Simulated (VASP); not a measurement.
Tc, 18 atoms in the cell. The cell holds a slab with vacuum, 18 atoms: a = 5.480 Å, b = 8.220 Å, c = 15.395 Å, α = 90.00°, β = 90.00°, γ = 60.00°. 

```yaml
Program: VASP 6.6.1
Task: single point
Functional: PBE
Dispersion: D3(BJ)
Potentials_or_basis: VASP PAW PBE potentials, release 64 (Tc_pv)
Cutoff: 520 eV
k_mesh: 3 × 2 × 1
Occupations: fermi-dirac, width 0.1 eV
Spin: no spin polarisation
Dipole_correction: no
Further_INCAR_settings: LREAL = Auto; ALGO = Normal; EDIFF = 1e-07; NBANDS = 132
```

Potentials or basis: VASP PAW PBE potentials, release 64 (Tc_pv).

The run is started by

```bash
$ cat potpaw_PBE.64/Tc_pv/POTCAR > POTCAR
$ mpirun -np 1 vasp_std > vasp.out
```

Hardware: 1 thread of Intel(R) Xeon(R) Platinum 8488C (Sapphire Rapids), with other jobs on the host.

**Question.** Estimate the wall time of this run.

**Answer.** Wall time 20 min on 1 thread of Intel(R) Xeon(R) Platinum 8488C (Sapphire Rapids) (shared host), peak memory 0.72 GiB. Counts: scf iterations 33, k points 4.
